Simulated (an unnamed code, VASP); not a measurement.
## One calculation of CdSb2O4, two programs

The input INCAR:

```
ALGO = All
EDIFF = 1E-7
EDIFFG = -0.08
ENCUT = 800
GGA = PE
GGA_COMPAT = False
IBRION = 2
ISEARCH = 1
ISIF = 3
ISMEAR = 0
KPAR = 4
LASPH = True
LCHARG = False
LREAL = False
LWAVE = False
NELM = 300
NELMIN = 4
NSW = 36
PREC = Accurate
SIGMA = 0.15
```

KPOINTS

```
k-points
0
Gamma
  4 2 2
```

POSCAR

```
CdSb2O4
1.0
    3.4850999000      0.0000000000      0.0000000000
   -0.0107457300      5.9716318100      0.0000000000
   -1.7256376400     -1.4421427200      5.5793559900
Cd Sb O
1 2 4
Direct
    0.0000000000      0.5000000000      0.0000000000
    0.7685278100      0.7641999100      0.5375885400
    0.2314721900      0.2358000900      0.4624114600
    0.8480338500      0.1509443800      0.6968292000
    0.3711528500      0.6068188000      0.7421265200
    0.1519661500      0.8490556200      0.3031708000
    0.6288471500      0.3931812000      0.2578734800
```

Input for the unnamed code:

```yaml
crystal:
  lattice:
    - [3.4850999, 0.0, 0.0]
    - [-0.01074573, 5.97163181, 0.0]
    - [-1.72563764, -1.44214272, 5.57935599]
  atoms:
    - { symbol: Cd, position: [0.0, 0.5, 0.0] }
    - { symbol: Sb, position: [0.76852781, 0.76419991, 0.53758854] }
    - { symbol: Sb, position: [0.23147219, 0.23580009, 0.46241146] }
    - { symbol: O, position: [0.84803385, 0.15094438, 0.6968292] }
    - { symbol: O, position: [0.37115285, 0.6068188, 0.74212652] }
    - { symbol: O, position: [0.15196615, 0.84905562, 0.3031708] }
    - { symbol: O, position: [0.62884715, 0.3931812, 0.25787348] }
basis:
  ecutwfc: 420
kpoints:
  mp_grid: { grid: [4, 2, 2] }
hamiltonian:
  xc: pbe
scf:
  occupations: { method: gaussian, width: 0.15 }
  lower_state_search: "off"
output:
  forces: true
  stress: true
  eigenvalues: true
relax:
  adjacent_minimum: "off"
  f_tol: 0.08
  max_steps: 16
  cell: { stress_tol: 0.8 }
```

Change from the starting cell: species swapped into the MgV2O4 type (P-1, No. 2).

Alike in both runs: task relaxation of cell and atoms; functional PBE; k mesh 4 × 2 × 2; occupations gaussian, width 0.15 eV; no spin polarisation.

|  | VASP | unnamed code |
| --- | --- | --- |
| version | VASP 6.6.1 | unnamed code |
| potentials or method | VASP PAW PBE potentials, release 64 (Cd, Sb, O) | scalar-relativistic, plane waves, PAW |
| plane-wave cutoff (eV) | 800 | 420 |
| valence electrons in the cell | 46 | 74 |

VASP gave:

| Property | Result |
| --- | --- |
| gap on the k mesh at the Fermi level, each at its own relaxed structure (eV) | 2.01 |
| relaxed volume (Å³/atom) | 17.20 |
| relaxed length of the cell vector where the two differ most in proportion (Å) | 3.377 |

**Question.** Which values does the unnamed code return?

**Answer.** gap on the k mesh at the Fermi level, each at its own relaxed structure (eV): 2.18; relaxed volume (Å³/atom): 16.89; relaxed length of the cell vector where the two differ most in proportion (Å): 3.454.

VASP's potentials hold 46 valence electrons a cell and the unnamed code's 74, so a difference there can come from the potentials and not from the codes.

The k mesh is coarse, so the values compare programs but aren't converged. Spin-orbit coupling is off throughout.

Cost of the runs:

- unnamed code: 32 s of wall time on 1 thread of an Intel Xeon 6975P-C (Granite Rapids), started by `dft run input.yaml --threads 1 --pin off --max-ram 2560MiB --backend cpu --events-out ev --progress --plain --runs-dir out`.

Each run was timed once on a host shared with other jobs, which can slow it. The unnamed code's time covers its whole relaxation, of 11 steps. The unnamed code was a development build.
